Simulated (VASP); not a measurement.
# Ga2BAs3 (P4/mmm) in VASP: relaxation of cell and atoms with PBE

Aim: the relaxation of cell and atoms of Ga2BAs3 with PBE.

Program: VASP 6.6.1. These are calculated values, not measurements. Logs are shortened: lines on timing, memory, paths and dates and some standing lists are left out, and cuts for length are marked.

### Step 1. The cell of the first run

It takes space group P4/mmm (No. 123, tetragonal). The conventional cell has a = 5.269 Å, b = 5.269 Å, c = 4.090 Å, α = 90.00°, β = 90.00°, γ = 90.00°. Ga (site symmetry 4/mmm) has 2 Ga at 2.04 Å within 2.7 Å. Within 2.7 Å of Ga (site symmetry 4/mmm) lie 2 Ga at 2.04 Å and 4 As at 2.63 Å. B (site symmetry 4/mmm) has 6 As at 2.04 to 2.63 Å within 2.7 Å. Within 3.5 Å of As (site symmetry mmm) lie 6 Ga at 2.63 to 3.34 Å and 2 B at 2.63 Å and 4 As at 3.34 Å. Within 2.7 Å of As (site symmetry 4/mmm) lie 2 B at 2.04 Å.

The cell was generated, and may not be a known phase.

### Step 2. Relaxation of cell and atoms, PBE

INCAR reads:

```
PREC = Accurate
ENCUT = 500
EDIFF = 1E-7
ISMEAR = 0
SIGMA = 0.2
LREAL = F
LASPH = T
NELM = 120
ALGO = Normal
ISIF = 3
LWAVE = F
LCHARG = F
GGA = PE
IBRION = 2
NSW = 36
EDIFFG = -0.08
GGA_COMPAT = F
NELMIN = 4
```

KPOINTS reads:

```
regular mesh
0
Gamma
  3 3 4
```

POSCAR reads:

```
Ga2BAs3
1.0
    5.2693265900      0.0000000000      0.0000000000
    0.0000000000      5.2693265900      0.0000000000
    0.0000000000      0.0000000000      4.0896554900
Ga B As
2 1 3
Direct
    0.0000000000      0.0000000000      0.0000000000
    0.0000000000      0.0000000000      0.5000000000
    0.5000000000      0.5000000000      0.5000000000
    0.0000000000      0.5000000000      0.5000000000
    0.5000000000      0.0000000000      0.5000000000
    0.5000000000      0.5000000000      0.0000000000
```

Potentials or basis: VASP PAW PBE potentials, release 64 (Ga_d, B, As).

Command:

```bash
$ cat potpaw_PBE.64/Ga_d/POTCAR potpaw_PBE.64/B/POTCAR potpaw_PBE.64/As/POTCAR > POTCAR
$ mpirun -np 1 vasp_std > vasp.out
```

OUTCAR:

```text
PREC = Accurate
   ENCUT = 500
   EDIFF = 1E-7
   ISMEAR = 0
   LREAL = F
   LASPH = T
   NELM = 120
   ISIF = 3
   GGA = PE
   IBRION = 2
   NSW = 36
   EDIFFG = -0.08
   NELMIN = 4

 ion  position               nearest neighbor table
   1  0.000  0.000  0.000-   2 2.04   2 2.04
   2  0.000  0.000  0.500-   1 2.04   1 2.04   5 2.63   4 2.63   4 2.63   5 2.63
   3  0.500  0.500  0.500-   6 2.04   6 2.04
   4  0.000  0.500  0.500-   2 2.63   2 2.63
   5  0.500  0.000  0.500-   2 2.63   2 2.63
   6  0.500  0.500  0.000-   3 2.04   3 2.04

  LATTYP: Found a simple tetragonal cell.
 ALAT       =     5.2693265900
 C/A-ratio  =     0.7761248843

  Lattice vectors:

 A1 = (   5.2693265900,   0.0000000000,   0.0000000000)
 A2 = (   0.0000000000,   5.2693265900,   0.0000000000)
 A3 = (   0.0000000000,   0.0000000000,   4.0896554900)

Analysis of symmetry for initial positions (statically):
=====================================================================
 Subroutine PRICEL returns:
 Original cell was already a primitive cell.

 Routine SETGRP: Setting up the symmetry group for a
 simple tetragonal supercell.

 Subroutine GETGRP returns: Found 16 space group operations
 (whereof 16 operations were pure point group operations)
 out of a pool of 16 trial point group operations.

The static configuration has the point symmetry D_4h.

Analysis of symmetry for dynamics (positions and initial velocities):
=====================================================================
 Subroutine PRICEL returns:
 Original cell was already a primitive cell.

 Routine SETGRP: Setting up the symmetry group for a
 simple tetragonal supercell.

 Subroutine GETGRP returns: Found 16 space group operations
 (whereof 16 operations were pure point group operations)
 out of a pool of 16 trial point group operations.

The dynamic configuration has the point symmetry D_4h.

 Subroutine INISYM returns: Found 16 space group operations
 (whereof 16 operations are pure point group operations),
 and found     1 'primitive' translations

----------------------------------------------------------------------------------------

                                     Primitive cell

  volume of cell :     113.5526

  direct lattice vectors                    reciprocal lattice vectors
     5.269326590  0.000000000  0.000000000     0.189777571  0.000000000  0.000000000
     0.000000000  5.269326590  0.000000000     0.000000000  0.189777571  0.000000000
     0.000000000  0.000000000  4.089655490     0.000000000  0.000000000  0.244519374

  length of vectors
     5.269326590  5.269326590  4.089655490     0.189777571  0.189777571  0.244519374

  position of ions in fractional coordinates (direct lattice)
     0.000000000  0.000000000  0.000000000
     0.000000000  0.000000000  0.500000000
     0.500000000  0.500000000  0.500000000
     0.000000000  0.500000000  0.500000000
     0.500000000  0.000000000  0.500000000
     0.500000000  0.500000000  0.000000000

  ion indices of the primitive-cell ions
   primitive index   ion index
                 1           1
                 2           2
                 3           3
                 4           4
                 5           5
                 6           6

----------------------------------------------------------------------------------------

 KPOINTS: regular mesh

Automatic generation of k-mesh.
 Grid dimensions read from file:
 generate k-points for:    3    3    4

 Generating k-lattice:

  Cartesian coordinates                     Fractional coordinates (reciprocal lattice)
     0.063259190  0.000000000  0.000000000     0.333333333  0.000000000  0.000000000
     0.000000000  0.063259190  0.000000000     0.000000000  0.333333333  0.000000000
     0.000000000  0.000000000  0.061129843     0.000000000  0.000000000  0.250000000

  Length of vectors
     0.063259190  0.063259190  0.061129843

  Shift w.r.t. Gamma in fractional coordinates (k-lattice)
     0.000000000  0.000000000  0.000000000

 Subroutine IBZKPT returns following result:
 ===========================================

 Found      9 irreducible k-points:

 Following reciprocal coordinates:
            Coordinates               Weight
  0.000000  0.000000  0.000000      1.000000
  0.333333  0.000000  0.000000      4.000000
  0.333333  0.333333  0.000000      4.000000
  0.000000  0.000000  0.250000      2.000000
  0.333333  0.000000  0.250000      8.000000
  0.333333  0.333333  0.250000      8.000000
  0.000000  0.000000  0.500000      1.000000
  0.333333  0.000000  0.500000      4.000000
  0.333333  0.333333  0.500000      4.000000
   k-points           NKPTS =      9   k-points in BZ     NKDIM =      9   number of bands    NBANDS=     26
   number of dos      NEDOS =    301   number of ions     NIONS =      6
   total plane-waves  NPLWV =  48000
   dimension x,y,z NGX =    40 NGY =   40 NGZ =   30
   dimension x,y,z NGXF=    80 NGYF=   80 NGZF=   60
   ions per type =               2   1   3
   NGX,Y,Z   is equivalent  to a cutoff of  12.62, 12.62, 12.20 a.u.
   NGXF,Y,Z  is equivalent  to a cutoff of  25.24, 25.24, 24.39 a.u.
 SYSTEM =  unknown system
   PREC   = accura    normal or accurate (medium, high low for compatibility)
   ISTART =      0    job   : 0-new  1-cont  2-samecut
   ICHARG =      2    charge: 1-file 2-atom 10-const
   ISPIN  =      1    spin polarized calculation?
   LNONCOLLINEAR =      F non collinear calculations
   LSORBIT =      F    spin-orbit coupling
   LASPH  =      T    aspherical Exc in radial PAW
   ENCUT  =  500.0 eV  36.75 Ry    6.06 a.u.   9.61  9.61  7.46*2*pi/ulx,y,z
   NELM   =    120;   NELMIN=  4; NELMDL= -5     # of ELM steps
   EDIFF  = 0.1E-06   stopping-criterion for ELM
   LREAL  =      F    real-space projection
   EDIFFG = -.8E-01   stopping-criterion for IOM
   NSW    =     36    number of steps for IOM
   IBRION =      2    ionic relax: 0-MD 1-quasi-New 2-CG
   NFREE  =      1    steps in history (QN), initial steepest desc. (CG)
   ISIF   =      3    stress and relaxation
   ISYM   =      2    0-nonsym 1-usesym 2-fastsym
   POTIM  = 0.5000    time-step for ionic-motion
   TEBEG  =    0.0;   TEEND  =   0.0 temperature during run
   PSTRESS=    0.0 pullay stress
   NELECT =      44.0000    total number of electrons
   NUPDOWN=      -1.0000    fix difference up-down
   EMIN   =  10.00;   EMAX   =-10.00  energy-range for DOS
   EFERMI =   0.00;   METHOD = LEGACY
   ISMEAR =     0;   SIGMA  =   0.20  broadening in eV -4-tet -1-fermi 0-gaus
   EFERMI_NEDOS =   21; number of points for ismear=-14 and -15
   IALGO  =     38    algorithm
   IMIX   =      4    mixing-type and parameters
     AMIX     =   0.40;   BMIX     =  1.00
     AMIX_MAG =   1.60;   BMIX_MAG =  1.00
  volume/ion in A,a.u.               =      18.93       127.72
  Fermi-wavevector in a.u.,A,eV,Ry     =   1.193512  2.255410 19.381098  1.424471
  Thomas-Fermi vector in A             =   2.329524
   LORBIT       =      0    0 simple, 1 ext, 2 COOP (PROOUT), +10 PAW based schemes
   GGA     = PE    functional components
   LHFCALC =     F    Hartree Fock is set to
   AEXX    =    0.0000 exact exchange contribution
   IVDW    =     0    specifies the selected vdW correction
   LEPSILON=     F    determine dielectric tensor
   LRPA    =     F    only Hartree local field effects (RPA)
 conjugate gradient relaxation of ions
 non-spin polarized calculation
 Gauss-broadening in eV      SIGMA  =   0.20
  energy-cutoff  :      500.00
  volume of cell :      113.55
 maximum number of plane-waves:      2939
 NGX is ok and might be reduce to    40

--------------------------------------- Ionic step        1  -------------------------------------------

 number of electron      43.9999979 magnetization

 Free energy of the ion-electron system (eV)
  ---------------------------------------------------
  ext. energy  EPLUGINS =         0.00000000
  ---------------------------------------------------
  free energy    TOTEN  =       -20.70500073 eV

  energy without entropy =      -20.66016878  energy(sigma->0) =      -20.68258476

------------------------ aborting loop because EDIFF is reached ----------------------------------------

  FORCE on cell =-STRESS in cart. coord.  units (eV):
  Direction    XX          YY          ZZ          XY          YZ          ZX
  --------------------------------------------------------------------------------------
  -------------------------------------------------------------------------------------
  Total       -3.2215522     -3.2215522     24.1830225      0.0000000      0.0000000      0.0000000
  in kB      -45.4547002    -45.4547002    341.2119272      0.0000000      0.0000000      0.0000000
  external PRESSURE =      83.4341756 kB  Pullay stress =       0.0000000 kB
[... 65 lines left out ...]
  energy  without entropy=      -22.0272156129  energy(sigma->0) =      -22.06754715

--------------------------------------- Ionic step        3  -------------------------------------------

 number of electron      44.0000012 magnetization

 E-fermi :   3.8488     XC(G=0):  -9.8976

 val. band max:        3.8112487122   @ k =   0.3333   0.0000   0.2500
 cond. band min:       3.9359320199   @ k =   0.3333   0.0000   0.0000
 fundamental gap:      0.1246833077
 Fermi energy:         3.8487531800

 k-point     1 :       0.0000    0.0000    0.0000
  band No.  band energies     occupation
      1     -11.8153      2.00000
      2     -11.4000      2.00000
      3     -11.4000      2.00000
      4     -11.2653      2.00000
      5     -11.2557      2.00000
      6     -11.0026      2.00000
[... 327 lines left out ...]
  energy  without entropy=      -22.2974306555  energy(sigma->0) =      -22.33474523

--------------------------------------- Ionic step        5  -------------------------------------------

 number of electron      44.0000034 magnetization

 Free energy of the ion-electron system (eV)
  ---------------------------------------------------
  ext. energy  EPLUGINS =         0.00000000
  ---------------------------------------------------
  free energy    TOTEN  =       -22.37786754 eV

  energy without entropy =      -22.30690766  energy(sigma->0) =      -22.34238760

 E-fermi :   4.5383     XC(G=0): -10.2507

 val. band max:        4.5042720545   @ k =   0.3333   0.3333   0.5000
 cond. band min:       4.6030104177   @ k =   0.3333   0.0000   0.0000
 fundamental gap:      0.0987383632
 Fermi energy:         4.5383309021

 k-point     1 :       0.0000    0.0000    0.0000
  band No.  band energies     occupation
      1     -11.1810      2.00000
      2     -10.7625      2.00000
      3     -10.7625      2.00000
      4     -10.6136      2.00000
      5     -10.5895      2.00000
      6     -10.4543      2.00000
[... 283 lines left out ...]
  FREE ENERGIE OF THE ION-ELECTRON SYSTEM (eV)
  ---------------------------------------------------
  free  energy   TOTEN  =       -22.3778675417 eV

  energy  without entropy=      -22.3069076649  energy(sigma->0) =      -22.34238760

 reached required accuracy - stopping structural energy minimisation
```

It took 1.7 min on 1 thread of Intel Xeon 8481C, shared host; peak memory 0.23 GiB.

Results:

| Item | Value |
| --- | --- |
| Free energy | -22.3779 eV |
| Relaxed volume | 19.22 Å³/atom |
| Relaxed cell | a = 4.963 Å, b = 4.963 Å, c = 4.681 Å, α = 90.00°, β = 90.00°, γ = 90.00° |
| Space group after relaxing (to 0.1 Å) | P4/mmm (No. 123) |
| Energy gained by relaxing | 278.8 meV/atom |
| Ionic steps | 5 |
| Pressure after relaxing | 0.0 GPa |
| Band gap on the k mesh | zero (bands 22 and 23 overlap by 2.22 eV) |

Stress tensor (GPa, compression positive):
```
-0.01  0.00  0.00
 0.00 -0.01  0.00
 0.00  0.00  0.07
```

The path:
| step | energy change (eV) | largest force (eV/Å) | pressure (GPa) | volume (Å³) |
| --- | --- | --- | --- | --- |
| 1 | 0.0000 | 0.0000 | 8.34 | 113.55 |
| 2 | -1.4029 | 0.0000 | -5.79 | 128.70 |
| 3 | -1.4918 | 0.0000 | -3.99 | 124.74 |
| 4 | -1.6671 | 0.0000 | -0.80 | 116.85 |
| 5 | -1.6729 | 0.0000 | 0.02 | 115.31 |

Final structure:
```cif
data_structure
_symmetry_space_group_name_H-M 'P 1'
_symmetry_Int_Tables_number 1
_cell_length_a 4.9633
_cell_length_b 4.9633
_cell_length_c 4.6807
_cell_angle_alpha 90.000
_cell_angle_beta 90.000
_cell_angle_gamma 90.000
_cell_volume 115.31
loop_
_atom_site_label
_atom_site_type_symbol
_atom_site_fract_x
_atom_site_fract_y
_atom_site_fract_z
_atom_site_occupancy
Ga1 Ga 0.00000 0.00000 0.00000 1
Ga2 Ga 0.00000 0.00000 0.50000 1
B1 B 0.50000 0.50000 0.50000 1
As1 As 0.00000 0.50000 0.50000 1
As2 As 0.50000 0.00000 0.50000 1
As3 As 0.50000 0.50000 0.00000 1
```

Levels at points of the mesh, in eV from the Fermi level:
```
           k point  band 20  band 21  band 22  band 23  band 24  band 25
(0.00, 0.00, 0.00)    -1.89    -1.80    -0.05     0.20     0.45     0.45
(0.00, 0.00, 0.50)    -1.55    -1.41    -1.41    -0.98     0.35     2.96
```

Caveat: the k points lie up to 0.42 Å⁻¹ apart in the final cell, too coarse for converged energies and pressures of a metal.

The gap in the log of VASP goes by the Fermi energy; the results here count the filled bands.